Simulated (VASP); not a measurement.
# SeBr6O2 (Fm-3m) in VASP: single point with PBEsol

Aim: the single point of SeBr6O2 with PBEsol.

All numbers are computed with VASP 6.6.1; they aren't measurements. Logs are shortened: lines on timing, memory, paths and dates and some standing lists are left out, and cuts for length are marked.

## (1) The cell of the first run

The structure is cubic, space group Fm-3m (No. 225). Conventional cell: a = 9.806 Å, b = 9.806 Å, c = 9.806 Å, α = 90.00°, β = 90.00°, γ = 90.00°. Se (site symmetry m-3m) has 6 Br at 2.54 Å within 3.4 Å. Br (site symmetry 4mm) has 1 Se at 2.54 Å and 8 Br at 3.34 to 3.60 Å and 4 O at 3.47 Å within 3.6 Å. Within 4.6 Å of O (site symmetry -43m) lie 12 Br at 3.47 Å and 4 Se at 4.25 Å.

## (2) Single point, PBEsol

Contents of INCAR:

```
PREC = Accurate ; ENCUT = 600
EDIFF = 1E-6 ; ISMEAR = 0
SIGMA = 0.01 ; LREAL = False
LASPH = True ; NELM = 120
ALGO = Normal ; ISIF = 2
LWAVE = False ; LCHARG = False
GGA = PS ; NBANDS = 40
GGA_COMPAT = False
```

Contents of KPOINTS:

```
regular mesh
0
Gamma
  2 2 2
```

Contents of POSCAR:

```
SeBr6O2
1.0
    0.0000000000      4.9030000000      4.9030000000
    4.9030000000      0.0000000000      4.9030000000
    4.9030000000      4.9030000000      0.0000000000
Se Br O
1 6 2
Direct
    0.0000000000      0.0000000000      0.0000000000
    0.2593400000      0.2593400000      0.7406600000
    0.7406600000      0.2593400000      0.7406600000
    0.2593400000      0.7406600000      0.7406600000
    0.7406600000      0.7406600000      0.2593400000
    0.2593400000      0.7406600000      0.2593400000
    0.7406600000      0.2593400000      0.2593400000
    0.2500000000      0.2500000000      0.2500000000
    0.7500000000      0.7500000000      0.7500000000
```

Potentials or basis: VASP PAW PBE potentials, release 64 (Se, Br, O).

Launch:

```sh
cat potpaw_PBE.64/Se/POTCAR potpaw_PBE.64/Br/POTCAR potpaw_PBE.64/O/POTCAR > POTCAR
mpirun -np 1 vasp_std > vasp.out
```

OUTCAR:

```text
PREC = Accurate
   ENCUT = 600
   EDIFF = 1E-6
   ISMEAR = 0
   LREAL = False
   LASPH = True
   NELM = 120
   ISIF = 2
   GGA = PS

 ion  position               nearest neighbor table
   1  0.000  0.000  0.000-   2 2.54   3 2.54   4 2.54   5 2.54   6 2.54   7 2.54
   2  0.259  0.259  0.741-   1 2.54
   3  0.741  0.259  0.741-   1 2.54
   4  0.259  0.741  0.741-   1 2.54
   5  0.741  0.741  0.259-   1 2.54
   6  0.259  0.741  0.259-   1 2.54
   7  0.741  0.259  0.259-   1 2.54
   8  0.250  0.250  0.250-
   9  0.750  0.750  0.750-

  LATTYP: Found a face centered cubic cell.
 ALAT       =     9.8060000000

  Lattice vectors:

 A1 = (   0.0000000000,   4.9030000000,   4.9030000000)
 A2 = (   4.9030000000,   0.0000000000,   4.9030000000)
 A3 = (   4.9030000000,   4.9030000000,   0.0000000000)

Analysis of symmetry for initial positions (statically):
=====================================================================
 Subroutine PRICEL returns:
 Original cell was already a primitive cell.

 Routine SETGRP: Setting up the symmetry group for a
 face centered cubic supercell.

 Subroutine GETGRP returns: Found 48 space group operations
 (whereof 48 operations were pure point group operations)
 out of a pool of 48 trial point group operations.

The static configuration has the point symmetry O_h .

Analysis of symmetry for dynamics (positions and initial velocities):
=====================================================================
 Subroutine PRICEL returns:
 Original cell was already a primitive cell.

 Routine SETGRP: Setting up the symmetry group for a
 face centered cubic supercell.

 Subroutine GETGRP returns: Found 48 space group operations
 (whereof 48 operations were pure point group operations)
 out of a pool of 48 trial point group operations.

The dynamic configuration has the point symmetry O_h .

 Subroutine INISYM returns: Found 48 space group operations
 (whereof 48 operations are pure point group operations),
 and found     1 'primitive' translations

----------------------------------------------------------------------------------------

                                     Primitive cell

  volume of cell :     235.7304

  direct lattice vectors                    reciprocal lattice vectors
     0.000000000  4.903000000  4.903000000    -0.101978381  0.101978381  0.101978381
     4.903000000  0.000000000  4.903000000     0.101978381 -0.101978381  0.101978381
     4.903000000  4.903000000  0.000000000     0.101978381  0.101978381 -0.101978381

  length of vectors
     6.933889096  6.933889096  6.933889096     0.176631736  0.176631736  0.176631736

  position of ions in fractional coordinates (direct lattice)
     0.000000000  0.000000000  0.000000000
     0.259340000  0.259340000  0.740660000
     0.740660000  0.259340000  0.740660000
     0.259340000  0.740660000  0.740660000
     0.740660000  0.740660000  0.259340000
     0.259340000  0.740660000  0.259340000
     0.740660000  0.259340000  0.259340000
     0.250000000  0.250000000  0.250000000
     0.750000000  0.750000000  0.750000000

  ion indices of the primitive-cell ions
   primitive index   ion index
                 1           1
                 2           2
                 3           3
                 4           4
                 5           5
                 6           6
                 7           7
                 8           8
                 9           9

----------------------------------------------------------------------------------------

 KPOINTS: regular mesh

Automatic generation of k-mesh.
 Grid dimensions read from file:
 generate k-points for:    2    2    2

 Generating k-lattice:

  Cartesian coordinates                     Fractional coordinates (reciprocal lattice)
    -0.050989190  0.050989190  0.050989190     0.500000000  0.000000000  0.000000000
     0.050989190 -0.050989190  0.050989190     0.000000000  0.500000000  0.000000000
     0.050989190  0.050989190 -0.050989190     0.000000000  0.000000000  0.500000000

  Length of vectors
     0.088315868  0.088315868  0.088315868

  Shift w.r.t. Gamma in fractional coordinates (k-lattice)
     0.000000000  0.000000000  0.000000000

 Subroutine IBZKPT returns following result:
 ===========================================

 Found      3 irreducible k-points:

 Following reciprocal coordinates:
            Coordinates               Weight
  0.000000  0.000000  0.000000      1.000000
  0.500000  0.000000  0.000000      4.000000
  0.500000  0.500000  0.000000      3.000000
   k-points           NKPTS =      3   k-points in BZ     NKDIM =      3   number of bands    NBANDS=     40
   number of dos      NEDOS =    301   number of ions     NIONS =      9
   total plane-waves  NPLWV = 175616
   dimension x,y,z NGX =    56 NGY =   56 NGZ =   56
   dimension x,y,z NGXF=   112 NGYF=  112 NGZF=  112
   ions per type =               1   6   2
   NGX,Y,Z   is equivalent  to a cutoff of  13.43, 13.43, 13.43 a.u.
   NGXF,Y,Z  is equivalent  to a cutoff of  26.85, 26.85, 26.85 a.u.
 SYSTEM =  unknown system
   PREC   = accura    normal or accurate (medium, high low for compatibility)
   ISTART =      0    job   : 0-new  1-cont  2-samecut
   ICHARG =      2    charge: 1-file 2-atom 10-const
   ISPIN  =      1    spin polarized calculation?
   LNONCOLLINEAR =      F non collinear calculations
   LSORBIT =      F    spin-orbit coupling
   LASPH  =      T    aspherical Exc in radial PAW
   ENCUT  =  600.0 eV  44.10 Ry    6.64 a.u.  13.85 13.85 13.85*2*pi/ulx,y,z
   NELM   =    120;   NELMIN=  2; NELMDL= -5     # of ELM steps
   EDIFF  = 0.1E-05   stopping-criterion for ELM
   LREAL  =      F    real-space projection
   EDIFFG = 0.1E-04   stopping-criterion for IOM
   NSW    =      0    number of steps for IOM
   IBRION =     -1    ionic relax: 0-MD 1-quasi-New 2-CG
   NFREE  =      0    steps in history (QN), initial steepest desc. (CG)
   ISIF   =      2    stress and relaxation
   ISYM   =      2    0-nonsym 1-usesym 2-fastsym
   POTIM  = 0.5000    time-step for ionic-motion
   TEBEG  =    0.0;   TEEND  =   0.0 temperature during run
   PSTRESS=    0.0 pullay stress
   NELECT =      60.0000    total number of electrons
   NUPDOWN=      -1.0000    fix difference up-down
   EMIN   =  10.00;   EMAX   =-10.00  energy-range for DOS
   EFERMI =   0.00;   METHOD = LEGACY
   ISMEAR =     0;   SIGMA  =   0.01  broadening in eV -4-tet -1-fermi 0-gaus
   EFERMI_NEDOS =   21; number of points for ismear=-14 and -15
   IALGO  =     38    algorithm
   IMIX   =      4    mixing-type and parameters
     AMIX     =   0.40;   BMIX     =  1.00
     AMIX_MAG =   1.60;   BMIX_MAG =  1.00
  volume/ion in A,a.u.               =      26.19       176.75
  Fermi-wavevector in a.u.,A,eV,Ry     =   1.037497  1.960584 14.645301  1.076399
  Thomas-Fermi vector in A             =   2.171937
   LORBIT       =      0    0 simple, 1 ext, 2 COOP (PROOUT), +10 PAW based schemes
   GGA     = PS    functional components
   LHFCALC =     F    Hartree Fock is set to
   AEXX    =    0.0000 exact exchange contribution
   IVDW    =     0    specifies the selected vdW correction
   LEPSILON=     F    determine dielectric tensor
   LRPA    =     F    only Hartree local field effects (RPA)
 non-spin polarized calculation
 Gauss-broadening in eV      SIGMA  =   0.01
  energy-cutoff  :      600.00
  volume of cell :      235.73
 maximum number of plane-waves:      7880
 NGX is ok and might be reduce to    56

 number of electron      59.9999998 magnetization

 Free energy of the ion-electron system (eV)
  ---------------------------------------------------
  ext. energy  EPLUGINS =         0.00000000
  ---------------------------------------------------
  free energy    TOTEN  =       -16.23469581 eV

  energy without entropy =      -16.23164608  energy(sigma->0) =      -16.23317095

 E-fermi :   0.1424     XC(G=0):  -8.7921

 val. band max:        0.0952867158   @ k =   0.0000   0.0000   0.0000
 cond. band min:       0.1487561922   @ k =   0.5000   0.5000   0.0000
 fundamental gap:      0.0534694764
 Fermi energy:         0.1424377089

 k-point     1 :       0.0000    0.0000    0.0000
  band No.  band energies     occupation
      1     -16.1730      2.00000
      2     -14.9465      2.00000
      3     -14.9262      2.00000
      4     -14.1028      2.00000
      5     -14.1028      2.00000
      6     -14.1028      2.00000
      7     -13.5953      2.00000
      8     -13.5953      2.00000
      9     -12.4683      2.00000
     10      -5.3773      2.00000
     11      -5.3773      2.00000
     12      -5.3773      2.00000
     13      -3.1908      2.00000
     14      -3.1908      2.00000
     15      -3.1908      2.00000
     16      -2.5917      2.00000
     17      -1.2520      2.00000
     18      -1.2520      2.00000
     19      -1.2520      2.00000
     20      -1.1001      2.00000
     21      -1.1001      2.00000
     22      -0.9463      2.00000
     23      -0.9463      2.00000
     24      -0.9463      2.00000
     25       0.0953      2.00000
     26       0.0953      2.00000
     27       0.0953      2.00000
     28       0.1628      0.00400
     29       0.1628      0.00400
     30       0.1628      0.00400
     31       0.2328      0.00000
     32       0.2328      0.00000
     33       0.2328      0.00000
     34       2.0537      0.00000
     35       2.0537      0.00000
     36       2.0537      0.00000
     37       6.7811      0.00000
     38       7.2511      0.00000
     39       7.2511      0.00000
     40       7.2511      0.00000

 k-point     2 :       0.5000    0.0000    0.0000
  band No.  band energies     occupation
      1     -16.0128      2.00000
      2     -14.9969      2.00000
      3     -14.9447      2.00000
      4     -14.5058      2.00000
      5     -13.9115      2.00000
      6     -13.9115      2.00000
      7     -13.8239      2.00000
      8     -13.8239      2.00000
      9     -12.0359      2.00000
     10      -5.8625      2.00000
     11      -4.7608      2.00000
     12      -4.7608      2.00000
     13      -2.7705      2.00000
     14      -2.7705      2.00000
     15      -2.6356      2.00000
     16      -2.3123      2.00000
     17      -2.3123      2.00000
     18      -2.2208      2.00000
     19      -1.9128      2.00000
     20      -1.9128      2.00000
     21      -0.7338      2.00000
     22      -0.5472      2.00000
     23      -0.5472      2.00000
     24      -0.5405      2.00000
     25      -0.5405      2.00000
     26      -0.5140      2.00000
     27      -0.3705      2.00000
     28      -0.3360      2.00000
     29      -0.2629      2.00000
     30       0.1539      0.10637
     31       0.1539      0.10635
     32       0.1636      0.00281
     33       0.1636      0.00281
     34       0.9807      0.00000
     35       3.1018      0.00000
     36       3.1018      0.00000
     37       7.8376      0.00000
     38       8.2892      0.00000
     39       8.2892      0.00000
     40       8.3283      0.00000

 k-point     3 :       0.5000    0.5000    0.0000
  band No.  band energies     occupation
      1     -15.9705      2.00000
      2     -14.9880      2.00000
      3     -14.9519      2.00000
      4     -14.2316      2.00000
      5     -14.1243      2.00000
      6     -14.1243      2.00000
      7     -14.1019      2.00000
      8     -13.5839      2.00000
      9     -11.8628      2.00000
     10      -5.1683      2.00000
     11      -5.1683      2.00000
     12      -4.9710      2.00000
     13      -3.4606      2.00000
     14      -2.9610      2.00000
     15      -2.0114      2.00000
     16      -1.9585      2.00000
     17      -1.9585      2.00000
     18      -1.7968      2.00000
     19      -1.7968      2.00000
     20      -1.4824      2.00000
     21      -1.4824      2.00000
     22      -1.2249      2.00000
     23      -1.1228      2.00000
     24      -0.8695      2.00000
     25      -0.8695      2.00000
     26      -0.4742      2.00000
     27      -0.3354      2.00000
     28      -0.0663      2.00000
     29      -0.0288      2.00000
     30      -0.0288      2.00000
     31       0.0483      2.00000
     32       0.0483      2.00000
     33       0.1488      0.37155
     34       2.4605      0.00000
     35       2.4605      0.00000
     36       2.7191      0.00000
     37       7.5909      0.00000
     38       8.2777      0.00000
     39       8.6545      0.00000
     40       9.3986      0.00000

------------------------ aborting loop because EDIFF is reached ----------------------------------------

  FORCE on cell =-STRESS in cart. coord.  units (eV):
  Direction    XX          YY          ZZ          XY          YZ          ZX
  --------------------------------------------------------------------------------------
  -------------------------------------------------------------------------------------
  Total       -3.0399570     -3.0399570     -3.0399570     -0.0000000      0.0000000     -0.0000000
  in kB      -20.6615239    -20.6615239    -20.6615239     -0.0000000      0.0000000     -0.0000000
  external PRESSURE =     -20.6615239 kB  Pullay stress =       0.0000000 kB

 VOLUME and BASIS-vectors are now :
 -----------------------------------------------------------------------------
  energy-cutoff  :      600.00
  volume of cell :      235.73
      direct lattice vectors                 reciprocal lattice vectors
     0.000000000  4.903000000  4.903000000    -0.101978381  0.101978381  0.101978381
     4.903000000  0.000000000  4.903000000     0.101978381 -0.101978381  0.101978381
     4.903000000  4.903000000  0.000000000     0.101978381  0.101978381 -0.101978381

 POSITION                                       TOTAL-FORCE (eV/Angst)
 -----------------------------------------------------------------------------------
      0.00000      0.00000      0.00000        -0.000000     -0.000000     -0.000000
      4.90300      4.90300      2.54309        -0.000000     -0.000000     -0.154697
      4.90300      7.26291      4.90300        -0.000000      0.154697     -0.000000
      7.26291      4.90300      4.90300         0.154697     -0.000000     -0.000000
      4.90300      4.90300      7.26291        -0.000000     -0.000000      0.154697
      4.90300      2.54309      4.90300        -0.000000     -0.154697     -0.000000
      2.54309      4.90300      4.90300        -0.154697     -0.000000     -0.000000
      2.45150      2.45150      2.45150        -0.000000     -0.000000     -0.000000
      7.35450      7.35450      7.35450         0.000000      0.000000      0.000000
 -----------------------------------------------------------------------------------
    total drift:                                0.000000      0.000000      0.000000

  FREE ENERGIE OF THE ION-ELECTRON SYSTEM (eV)
  ---------------------------------------------------
  free  energy   TOTEN  =       -16.2346958145 eV

  energy  without entropy=      -16.2316460825  energy(sigma->0) =      -16.23317095
```

Run time: 2 min. Hardware: 1 thread of Intel Xeon (Emerald Rapids), shared host; peak memory 0.41 GiB.

What came out:

```
Free energy            : -16.2347 eV
Pressure               : -2.1 GPa
Largest force          : 0.155 eV/Å
Band gap on the k mesh : zero (bands 30 and 31 overlap by 0.11 eV)
```

Forces in eV/Å, atoms in the order of the input:
```
Se   0.000  0.000  0.000
Br   0.000  0.000 -0.155
Br   0.000  0.155  0.000
Br   0.155  0.000  0.000
Br   0.000  0.000  0.155
Br   0.000 -0.155  0.000
Br  -0.155  0.000  0.000
O    0.000  0.000  0.000
O    0.000  0.000  0.000
```

Levels at points of the mesh, in eV from the Fermi level:
```csv
k point,band 26,band 27,band 28,band 29,band 30,band 31,band 32,band 33
"(0.00, 0.00, 0.00)",-0.05,-0.05,0.02,0.02,0.02,0.09,0.09,0.09
"(0.50, 0.00, 0.00)",-0.66,-0.51,-0.48,-0.41,0.01,0.01,0.02,0.02
"(0.50, 0.50, 0.00)",-0.62,-0.48,-0.21,-0.17,-0.17,-0.09,-0.09,0.01
```

Caveat: the k points lie up to 0.55 Å⁻¹ apart; the PAW data sets were made with another functional, which shifts forces and pressure a little.

The gap in the log of VASP goes by the Fermi energy; the results here count the filled bands.